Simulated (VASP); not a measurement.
A run of VASP 6.6.1 is set up as follows.

INCAR

```
  ALGO = Normal
  EDIFF = 1E-6
  ENCUT = 520
  GGA = PS
  ISIF = 2
  ISMEAR = -1
  LASPH = True
  LCHARG = True
  LELF = True
  LREAL = False
  LVHAR = True
  LWAVE = False
  NBANDS = 28
  NELM = 80
  PREC = Accurate
  SIGMA = 0.05
```

KPOINTS

```
k-points
0
Gamma
  10 10 10
```

POSCAR

```
TiCo3
1.0
    3.6410373889      0.0000000000      0.0000000000
    0.0000000000      3.6410373889      0.0000000000
    0.0000000000      0.0000000000      3.6410373889
Ti Co
1 3
Direct
    0.0000000000      0.0000000000      0.0000000000
    0.0000000000      0.5000000000      0.5000000000
    0.5000000000      0.0000000000      0.5000000000
    0.5000000000      0.5000000000      0.0000000000
```

Potentials or basis: VASP PAW PBE potentials, release 64 (Ti_sv, Co).

The run is started by

```bash
$ cat potpaw_PBE.64/Ti_sv/POTCAR potpaw_PBE.64/Co/POTCAR > POTCAR
$ mpirun -np 1 vasp_std > vasp.out
```

Question: Estimate the band gap on the k mesh.

Answer: Zero (an odd number of electrons rules out a gap without spin polarisation).

Question: What does it give for the pressure?

Answer: -19.0 GPa.

Caveat: the cell stands under tension; the PAW data sets were made with another functional, which shifts forces and pressure a little; the run has no spin polarisation. Spin polarisation is off, so any magnetic state and its effect on volume and gap are missing.

Run time: the PBEsol single point behind this (4 atoms in its input) took 97 s (wall time) on one MPI rank of Intel Xeon 8259CL. The host was shared with other jobs, which can slow a run.
